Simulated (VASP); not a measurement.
Here is a VASP 6.6.1 calculation.

File INCAR:

```
PREC = Accurate ; ENCUT = 520
EDIFF = 1E-7 ; ISMEAR = 0
SIGMA = 0.03 ; LREAL = False
LASPH = True ; NELM = 100
ALGO = Normal ; ISIF = 2
LWAVE = False ; LCHARG = False
GGA = PS ; IVDW = 12
NBANDS = 16
```

The input KPOINTS:

```
Automatic mesh
0
Gamma
  12 12 8
```

The input POSCAR:

```
Se
1.0
    3.8151583948      0.0000000000      0.0000000000
   -1.9075791974      3.3040240894      0.0000000000
    0.0000000000      0.0000000000      5.0466565876
Se
3
Direct
    0.2610773134      0.0000000000      0.3333333333
    0.0000000000      0.2610773134      0.6666666667
    0.7389226866      0.7389226866      0.0000000000
```

Potentials or basis: VASP PAW PBE potentials, release 64 (Se).

Command:

```bash
$ cat potpaw_PBE.64/Se/POTCAR > POTCAR
$ mpirun -np 1 vasp_std > vasp.out
```

**Question.** Estimate the pressure.

**Answer.** 5.0 GPa.

**Question.** Estimate the dispersion energy per atom.

**Answer.** -0.355 eV.

Stress tensor (GPa, compression positive):
```
4.26 0.00 0.00
0.00 4.26 0.00
0.00 0.00 6.58
```

Caveat: the cell stands under pressure; the PAW data sets were made with another functional, which shifts forces and pressure a little.

Run time: the PBEsol+D3(BJ) single point behind this (3 atoms in its input) needed 55 s of wall time on one MPI rank of AMD EPYC 9R45 (Zen 5). The host was shared with other jobs.
